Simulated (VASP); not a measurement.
# LiF (Fm-3m) in VASP: a series of runs, part 2 of 2

VASP 6.6.1. Earlier steps stand in the parts before.

**3. Relaxation of cell and atoms, LDA, target pressure 10 GPa, at which the enthalpy is minimised**

This run uses another cell than the first one, of 7.47 Å³/atom.

INCAR

```
SYSTEM = LiF
ALGO = Normal
EDIFF = 1E-7
EDIFFG = -0.002
ENCUT = 750
GGA = CA
GGA_COMPAT = .False.
IBRION = 2
ISIF = 3
ISMEAR = 0
LASPH = .True.
LCHARG = .False.
LREAL = .False.
LWAVE = .False.
NELM = 120
NELMIN = 4
NSW = 100
PREC = Accurate
PSTRESS = 100.0
SIGMA = 0.01
```

KPOINTS

```
k-points
0
Gamma
  10 10 10
  0 0 0
```

POSCAR

```
LiF
1.0
    1.9544648837      1.9544648837      0.0000000000
   -1.9544648837      1.9544648837      0.0000000000
    0.0000000000      1.9544648837      1.9544648837
Li F
1 1
Direct
    0.0000000000      0.0000000000      0.0000000000
    0.5000000000      0.5000000000      0.0000000000
```

Potentials or basis: VASP PAW LDA potentials, release 64 (Li_sv, F).

Started as:

```console
cat potpaw_LDA.64/Li_sv/POTCAR potpaw_LDA.64/F/POTCAR > POTCAR
mpirun -np 1 vasp_std > vasp.out
```

OUTCAR:

```text
SYSTEM = LiF
   EDIFF = 1E-7
   EDIFFG = -0.002
   ENCUT = 750
   GGA = CA
   IBRION = 2
   ISIF = 3
   ISMEAR = 0
   LASPH = .True.
   LREAL = .False.
   NELM = 120
   NELMIN = 4
   NSW = 100
   PREC = Accurate
   PSTRESS = 100.0

 ion  position               nearest neighbor table
   1  0.000  0.000  0.000-   2 1.95   2 1.95   2 1.95   2 1.95   2 1.95   2 1.95
   2  0.500  0.500  0.000-   1 1.95   1 1.95   1 1.95   1 1.95   1 1.95   1 1.95

  LATTYP: Found a face centered cubic cell.
 ALAT       =     3.9089297674

  Lattice vectors:

 A1 = (   0.0000000000,   1.9544648837,   1.9544648837)
 A2 = (   1.9544648837,   0.0000000000,   1.9544648837)
 A3 = (   1.9544648837,   1.9544648837,   0.0000000000)

Analysis of symmetry for initial positions (statically):
=====================================================================
 Subroutine PRICEL returns:
 Original cell was already a primitive cell.

 Routine SETGRP: Setting up the symmetry group for a
 face centered cubic supercell.

 Subroutine GETGRP returns: Found 48 space group operations
 (whereof 48 operations were pure point group operations)
 out of a pool of 48 trial point group operations.

The static configuration has the point symmetry O_h .

Analysis of symmetry for dynamics (positions and initial velocities):
=====================================================================
 Subroutine PRICEL returns:
 Original cell was already a primitive cell.

 Routine SETGRP: Setting up the symmetry group for a
 face centered cubic supercell.

 Subroutine GETGRP returns: Found 48 space group operations
 (whereof 48 operations were pure point group operations)
 out of a pool of 48 trial point group operations.

The dynamic configuration has the point symmetry O_h .

 Subroutine INISYM returns: Found 48 space group operations
 (whereof 48 operations are pure point group operations),
 and found     1 'primitive' translations

----------------------------------------------------------------------------------------

                                     Primitive cell

  volume of cell :      14.9318

  direct lattice vectors                    reciprocal lattice vectors
     1.954464884  1.954464884  0.000000000     0.255824499  0.255824499 -0.255824499
    -1.954464884  1.954464884  0.000000000    -0.255824499  0.255824499 -0.255824499
     0.000000000  1.954464884  1.954464884     0.000000000  0.000000000  0.511648998

  length of vectors
     2.764030746  2.764030746  2.764030746     0.443101030  0.443101030  0.511648998

  position of ions in fractional coordinates (direct lattice)
     0.000000000  0.000000000  0.000000000
     0.500000000  0.500000000  0.000000000

  ion indices of the primitive-cell ions
   primitive index   ion index
                 1           1
                 2           2

----------------------------------------------------------------------------------------

 KPOINTS: k-points

Automatic generation of k-mesh.
 Grid dimensions read from file:
 generate k-points for:   10   10   10

 Generating k-lattice:

  Cartesian coordinates                     Fractional coordinates (reciprocal lattice)
     0.025582450  0.025582450 -0.025582450     0.100000000  0.000000000  0.000000000
    -0.025582450  0.025582450 -0.025582450     0.000000000  0.100000000  0.000000000
[... 40 lines left out ...]
   k-points           NKPTS =     47   k-points in BZ     NKDIM =     47   number of bands    NBANDS=      9
   number of dos      NEDOS =    301   number of ions     NIONS =      2
   total plane-waves  NPLWV =  21952
   dimension x,y,z NGX =    28 NGY =   28 NGZ =   28
   dimension x,y,z NGXF=    56 NGYF=   56 NGZF=   56
   ions per type =               1   1
   NGX,Y,Z   is equivalent  to a cutoff of  16.84, 16.84, 16.84 a.u.
   NGXF,Y,Z  is equivalent  to a cutoff of  33.68, 33.68, 33.68 a.u.
 SYSTEM =  LiF
   PREC   = accura    normal or accurate (medium, high low for compatibility)
   ISTART =      0    job   : 0-new  1-cont  2-samecut
   ICHARG =      2    charge: 1-file 2-atom 10-const
   ISPIN  =      1    spin polarized calculation?
   LNONCOLLINEAR =      F non collinear calculations
   LSORBIT =      F    spin-orbit coupling
   LASPH  =      T    aspherical Exc in radial PAW
   ENCUT  =  750.0 eV  55.12 Ry    7.42 a.u.   6.17  6.17  6.17*2*pi/ulx,y,z
   NELM   =    120;   NELMIN=  4; NELMDL= -5     # of ELM steps
   EDIFF  = 0.1E-06   stopping-criterion for ELM
   LREAL  =      F    real-space projection
   EDIFFG = -.2E-02   stopping-criterion for IOM
   NSW    =    100    number of steps for IOM
   IBRION =      2    ionic relax: 0-MD 1-quasi-New 2-CG
   NFREE  =      1    steps in history (QN), initial steepest desc. (CG)
   ISIF   =      3    stress and relaxation
   ISYM   =      2    0-nonsym 1-usesym 2-fastsym
   POTIM  = 0.5000    time-step for ionic-motion
   TEBEG  =    0.0;   TEEND  =   0.0 temperature during run
   PSTRESS=  100.0 pullay stress
   NELECT =      10.0000    total number of electrons
   NUPDOWN=      -1.0000    fix difference up-down
   EMIN   =  10.00;   EMAX   =-10.00  energy-range for DOS
   EFERMI =   0.00;   METHOD = LEGACY
   ISMEAR =     0;   SIGMA  =   0.01  broadening in eV -4-tet -1-fermi 0-gaus
   EFERMI_NEDOS =   21; number of points for ismear=-14 and -15
   IALGO  =     38    algorithm
   IMIX   =      4    mixing-type and parameters
     AMIX     =   0.40;   BMIX     =  1.00
     AMIX_MAG =   1.60;   BMIX_MAG =  1.00
  volume/ion in A,a.u.               =       7.47        50.38
  Fermi-wavevector in a.u.,A,eV,Ry     =   1.432310  2.706673 27.912506  2.051511
  Thomas-Fermi vector in A             =   2.551951
   LORBIT       =      0    0 simple, 1 ext, 2 COOP (PROOUT), +10 PAW based schemes
   GGA     = CA    functional components
   LHFCALC =     F    Hartree Fock is set to
   AEXX    =    0.0000 exact exchange contribution
   IVDW    =     0    specifies the selected vdW correction
   LEPSILON=     F    determine dielectric tensor
   LRPA    =     F    only Hartree local field effects (RPA)
 conjugate gradient relaxation of ions
 non-spin polarized calculation
 Gauss-broadening in eV      SIGMA  =   0.01
  energy-cutoff  :      750.00
  volume of cell :       14.93
 maximum number of plane-waves:       725
 NGX is ok and might be reduce to    28

--------------------------------------- Ionic step        1  -------------------------------------------

 number of electron      10.0000000 magnetization

 number of electron       9.9999997 magnetization

 Free energy of the ion-electron system (eV)
  ---------------------------------------------------
  ext. energy  EPLUGINS =         0.00000000
  ---------------------------------------------------
  free energy    TOTEN  =       -10.50677809 eV

  energy without entropy =      -10.50677809  energy(sigma->0) =      -10.50677809

------------------------ aborting loop because EDIFF is reached ----------------------------------------

  FORCE on cell =-STRESS in cart. coord.  units (eV):
  Direction    XX          YY          ZZ          XY          YZ          ZX
  --------------------------------------------------------------------------------------
  -------------------------------------------------------------------------------------
  Total       -0.0518784     -0.0518784     -0.0518784     -0.0000000     -0.0000000      0.0000000
  in kB       -5.5665136     -5.5665136     -5.5665136     -0.0000000     -0.0000000      0.0000000
  external PRESSURE =    -105.5665136 kB  Pullay stress =     100.0000000 kB
[... 25 lines left out ...]
--------------------------------------- Ionic step        2  -------------------------------------------

 number of electron      10.0000001 magnetization

 E-fermi :  -0.0958     XC(G=0): -11.5005

 val. band max:       -0.1963009623   @ k =   0.0000   0.0000   0.0000
 cond. band min:      10.2422265300   @ k =   0.0000   0.0000   0.0000
 fundamental gap:     10.4385274922
 Fermi energy:        -0.0957997253

 k-point     1 :       0.0000    0.0000    0.0000
  band No.  band energies     occupation
      1     -39.6885      2.00000
      2     -20.2492      2.00000
      3      -0.1963      2.00000
      4      -0.1963      2.00000
      5      -0.1963      2.00000
      6      10.2422      0.00000
      7      25.3330      0.00000
      8      25.3330      0.00000
      9      25.4133      0.00000
[... 389 lines left out ...]
--------------------------------------- Ionic step        5  -------------------------------------------

 number of electron      10.0000003 magnetization

 Free energy of the ion-electron system (eV)
  ---------------------------------------------------
  ext. energy  EPLUGINS =         0.00000000
  ---------------------------------------------------
  free energy    TOTEN  =       -10.46973915 eV

  energy without entropy =      -10.46973915  energy(sigma->0) =      -10.46973915

 E-fermi :   0.1468     XC(G=0): -11.6313

 val. band max:       -0.0053218337   @ k =   0.0000   0.0000   0.0000
 cond. band min:      10.7095694661   @ k =   0.0000   0.0000   0.0000
 fundamental gap:     10.7148912998
 Fermi energy:         0.1468474130

 k-point     1 :       0.0000    0.0000    0.0000
  band No.  band energies     occupation
      1     -39.4781      2.00000
      2     -20.1390      2.00000
      3      -0.0053      2.00000
      4      -0.0053      2.00000
      5      -0.0053      2.00000
      6      10.7096      0.00000
      7      25.7750      0.00000
      8      25.7750      0.00000
      9      25.7750      0.00000
[... 309 lines left out ...]
  energy  without entropy=      -10.4697391472  energy(sigma->0) =      -10.46973915

  enthalpy is  TOTEN    =        -9.6237055598 eV   P V=        0.8460335874

 reached required accuracy - stopping structural energy minimisation
```

CONTCAR:

```text
LiF
   1.00000000000000
     1.8924426644918602    1.8924426644918602   -0.0000000000000000
    -1.8924426644918602    1.8924426644918602   -0.0000000000000000
     0.0000000000000000    1.8924426644918602    1.8924426644918602
  Li              F
     1     1
Direct
     0.0000000000000000    0.0000000000000000    1.0000000000000000
     0.5000000000000000    0.5000000000000000    0.0000000000000000

  0.00000000E+00  0.00000000E+00  0.00000000E+00
  0.00000000E+00  0.00000000E+00  0.00000000E+00
```

Wall time 41 s (1 thread of Intel Xeon (Emerald Rapids), shared host); peak memory 0.14 GiB.

What came out:

```yaml
Free_energy: -10.4697 eV
Relaxed_volume: 6.78 Å³/atom
Relaxed_cell: a = 2.676 Å, b = 2.676 Å, c = 2.676 Å, α = 60.00°, β = 60.00°, γ = 90.00°
Space_group_after_relaxing_to_0.1_Å: Fm-3m (No. 225)
Energy_change_on_relaxing_the_run_minimises_the_enthalpy: +18.5 meV/atom
Ionic_steps: 5
Pressure_after_relaxing: 10.0 GPa
Band_gap_on_the_k_mesh: 10.71 eV
```

Step by step:
```
step  energy change (eV)  largest force (eV/Å)  pressure (GPa)  volume (Å³)
   1              0.0000                0.0000           -0.56        14.93
   2              0.0192                0.0000            6.92        13.89
   3              0.0359                0.0000            9.85        13.57
   4              0.0376                0.0000           10.09        13.55
   5              0.0370                0.0000           10.02        13.55
```

Final structure:
```xyz
2
Lattice="1.8924 1.8924 0.0000 -1.8924 1.8924 0.0000 0.0000 1.8924 1.8924" Properties=species:S:1:pos:R:3 pbc="T T T"
Li    0.0000    1.8924    1.8924
F     0.0000    1.8924    0.0000
```

Levels at points of the mesh, in eV from the valence-band top:
| k point | band 2 | band 3 | band 4 | band 5 | band 6 | band 7 | band 8 | band 9 |
| --- | --- | --- | --- | --- | --- | --- | --- | --- |
| (0.00, 0.00, 0.00) | -20.13 | 0.00 | 0.00 | 0.00 | 10.71 | 25.78 | 25.78 | 25.78 |
| (0.50, 0.00, 0.00) | -19.55 | -3.19 | -0.30 | -0.30 | 11.39 | 18.71 | 19.87 | 19.87 |
| (0.50, 0.50, 0.00) | -19.08 | -4.04 | -1.35 | -1.35 | 16.28 | 16.88 | 19.53 | 22.04 |

Caveat: the cell is relaxed towards a set pressure, so the run minimises the enthalpy, not the energy. LDA usually gives volumes a few per cent too small.

**4. Single point, LDA**

This run uses another cell than the first one, of 7.16 Å³/atom.

INCAR

```
SYSTEM = LiF
PREC = Accurate
ENCUT = 750
EDIFF = 1E-6
ISMEAR = 0
SIGMA = 0.01
LREAL = .FALSE.
LASPH = .TRUE.
NELM = 120
ALGO = Normal
ISIF = 2
LWAVE = .FALSE.
LCHARG = .TRUE.
LELF = .TRUE.
LVHAR = .TRUE.
NBANDS = 12
GGA_COMPAT = .FALSE.
```

KPOINTS

```
Automatic mesh
0
G
  10 10 10
  0 0 0
```

POSCAR

```
LiF
1.0
    1.9274422640      1.9274422640      0.0000000000
   -1.9274422640      1.9274422640      0.0000000000
    0.0000000000      1.9274422640      1.9274422640
Li F
1 1
Direct
    0.0000000000      0.0000000000      0.0000000000
    0.5000000000      0.5000000000      0.0000000000
```

Potentials or basis: VASP PAW LDA potentials, release 64 (Li_sv, F).

Started as:

```console
cat potpaw_LDA.64/Li_sv/POTCAR potpaw_LDA.64/F/POTCAR > POTCAR
mpirun -np 1 vasp_std > vasp.out
```

OUTCAR:

```text
SYSTEM = LiF
   PREC = Accurate
   ENCUT = 750
   EDIFF = 1E-6
   ISMEAR = 0
   LREAL = .FALSE.
   LASPH = .TRUE.
   NELM = 120
   ISIF = 2

 ion  position               nearest neighbor table
   1  0.000  0.000  0.000-   2 1.93   2 1.93   2 1.93   2 1.93   2 1.93   2 1.93
   2  0.500  0.500  0.000-   1 1.93   1 1.93   1 1.93   1 1.93   1 1.93   1 1.93

  LATTYP: Found a face centered cubic cell.
 ALAT       =     3.8548845280

  Lattice vectors:

 A1 = (   0.0000000000,   1.9274422640,   1.9274422640)
 A2 = (   1.9274422640,   0.0000000000,   1.9274422640)
 A3 = (   1.9274422640,   1.9274422640,   0.0000000000)

Analysis of symmetry for initial positions (statically):
=====================================================================
 Subroutine PRICEL returns:
 Original cell was already a primitive cell.

 Routine SETGRP: Setting up the symmetry group for a
 face centered cubic supercell.

 Subroutine GETGRP returns: Found 48 space group operations
 (whereof 48 operations were pure point group operations)
 out of a pool of 48 trial point group operations.

The static configuration has the point symmetry O_h .

Analysis of symmetry for dynamics (positions and initial velocities):
=====================================================================
[... 177 lines left out ...]
     11      24.8008      0.00000
     12      24.8008      0.00000
[... 331 lines left out ...]
 k-point    24 :       0.4000    0.3000    0.0000
  band No.  band energies     occupation
      1     -39.8001      2.00000
      2     -19.5561      2.00000
      3      -3.3158      2.00000
      4      -2.3776      2.00000
      5      -1.1998      2.00000
      6      13.7432      0.00000
      7      15.5227      0.00000
      8      19.6309      0.00000
      9      19.8988      0.00000
     10      25.5635      0.00000
     11      34.2712      0.00000
     12      34.6276      0.00000

 [... further k-points ...]

------------------------ aborting loop because EDIFF is reached ----------------------------------------

  FORCE on cell =-STRESS in cart. coord.  units (eV):
  Direction    XX          YY          ZZ          XY          YZ          ZX
  --------------------------------------------------------------------------------------
  -------------------------------------------------------------------------------------
  Total        0.3052172      0.3052172      0.3052172      0.0000000     -0.0000000     -0.0000000
  in kB       34.1464443     34.1464443     34.1464443      0.0000000     -0.0000000     -0.0000000
  external PRESSURE =      34.1464443 kB  Pullay stress =       0.0000000 kB

 VOLUME and BASIS-vectors are now :
 -----------------------------------------------------------------------------
  energy-cutoff  :      750.00
  volume of cell :       14.32
      direct lattice vectors                 reciprocal lattice vectors
     1.927442264  1.927442264  0.000000000     0.259411143  0.259411143 -0.259411143
    -1.927442264  1.927442264  0.000000000    -0.259411143  0.259411143 -0.259411143
     0.000000000  1.927442264  1.927442264     0.000000000  0.000000000  0.518822285

 POSITION                                       TOTAL-FORCE (eV/Angst)
 -----------------------------------------------------------------------------------
      0.00000      0.00000      0.00000         0.000000     -0.000000      0.000000
      0.00000      1.92744      0.00000        -0.000000      0.000000      0.000000
 -----------------------------------------------------------------------------------
    total drift:                                0.000000     -0.000000     -0.000000

  FREE ENERGIE OF THE ION-ELECTRON SYSTEM (eV)
  ---------------------------------------------------
  free  energy   TOTEN  =       -10.4992689912 eV

  energy  without entropy=      -10.4992689912  energy(sigma->0) =      -10.49926899
```

OSZICAR:

```text
N       E                     dE             d eps       ncg     rms          rms(c)
DAV:   1     0.438714295532E+02    0.43871E+02   -0.68517E+03  1128   0.113E+03
DAV:   2    -0.951555952945E+01   -0.53387E+02   -0.52062E+02  1348   0.229E+02
DAV:   3    -0.109732231923E+02   -0.14577E+01   -0.14516E+01  1476   0.333E+01
DAV:   4    -0.109904632446E+02   -0.17240E-01   -0.17239E-01  1280   0.371E+00
DAV:   5    -0.109906317551E+02   -0.16851E-03   -0.16851E-03  1400   0.279E-01    0.424E+00
DAV:   6    -0.105146401453E+02    0.47599E+00   -0.20892E+00  1276   0.920E+00    0.128E+00
DAV:   7    -0.105042321169E+02    0.10408E-01   -0.17053E-02  1464   0.115E+00    0.785E-01
DAV:   8    -0.104992813925E+02    0.49507E-02   -0.83452E-03  1508   0.992E-01    0.958E-02
DAV:   9    -0.104992572762E+02    0.24116E-04   -0.74281E-04  1276   0.262E-01    0.374E-02
DAV:  10    -0.104992694749E+02   -0.12199E-04   -0.27100E-05  1340   0.420E-02    0.757E-03
DAV:  11    -0.104992689912E+02    0.48371E-06   -0.15935E-06  1184   0.144E-02
   1 F= -.10499269E+02 E0= -.10499269E+02  d E =-.310146E-12
```

It took 5.3 s on 1 thread of Intel Xeon 8481C, shared host; peak memory 0.13 GiB.

Results:

- Free energy: -10.4993 eV
- Pressure: 3.4 GPa
- Band gap on the k mesh: 10.11 eV

Levels at points of the mesh, in eV from the valence-band top:
```tsv
k point	band 2	band 3	band 4	band 5	band 6	band 7	band 8	band 9
(0.00, 0.00, 0.00)	-19.96	0.00	0.00	0.00	10.11	25.20	25.20	25.20
(0.50, 0.00, 0.00)	-19.41	-3.00	-0.28	-0.28	11.08	17.99	19.44	19.44
(0.50, 0.50, 0.00)	-19.00	-3.74	-1.25	-1.25	15.70	16.63	18.78	21.34
```

Caveat: the cell stands under pressure. A k mesh can miss the band edges.

**5. The runs side by side**

| task | cell | gap on the mesh (eV) | pressure (GPa) |
| --- | --- | --- | --- |
| single point | a = 2.679 Å, angles 60.0, 60.0, 90.0°, 2 atoms | 10.69 | 9.4 |
| relaxation of cell and atoms | relaxed to 10 GPa from a = 2.764 Å, angles 60.0, 60.0, 90.0°, 2 atoms | 10.71 | 10.0 |
| single point | a = 2.726 Å, angles 60.0, 60.0, 90.0°, 2 atoms | 10.11 | 3.4 |

Alike in all rows: level LDA; potentials or basis VASP PAW LDA potentials, release 64 (Li_sv, F); no spin polarisation; k mesh 10 × 10 × 10; cutoff (eV) 750; smearing gaussian 0.01 eV.

Caveats: the cell stands under pressure (at least some runs); the cell is relaxed towards a set pressure, so the run minimises the enthalpy, not the energy (at least some runs).

Total energies depend on the potentials used, so only differences within one code and one set of settings carry meaning.
